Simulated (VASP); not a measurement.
## In: single point with r2SCAN

Crystal: In.

```
In
1.0
     3.29041    0.00000    0.00000
    -1.64520    2.84957    0.00000
     0.00000    0.00000    5.43469
In
2
Direct
  0.66667 0.33333 0.75000
  0.33333 0.66667 0.25000
```

This isn't the form of In at room conditions, which is tetragonal.

```json
{"Program": "VASP 6.6.1", "Task": "single point", "Functional": "r2SCAN", "Potentials or basis": "VASP PAW PBE potentials, release 64 (In_d)", "Cutoff": "520 eV", "k mesh": "9 × 9 × 5", "Occupations": "fermi-dirac, width 0.05 eV", "Spin": "no spin polarisation"}
```

| Quantity | Value |
| --- | --- |
| Pressure | 1.5 GPa |
| Band gap on the k mesh | zero (bands 13 and 14 overlap by 4.43 eV) |

Stress tensor (GPa, compression positive):
```
1.89 0.00 0.00
0.00 1.89 0.00
0.00 0.00 0.87
```

Levels at points of the mesh, in eV from the Fermi level:
```tsv
k point	band 9	band 10	band 11	band 12	band 13	band 14	band 15	band 16	band 17	band 18
(0.00, 0.00, 0.00)	-15.00	-15.00	-10.32	-4.71	-3.84	9.09	9.09	11.03	11.03	11.17
```

It took 86 s on 1 thread of AMD EPYC 7R13 Processor (Zen 3), on a shared host, peak memory 0.15 GiB.

Caveat: the PAW data sets were made with another functional, which shifts forces and pressure a little; spin-orbit coupling is left out, which moves the levels of the heavy elements.
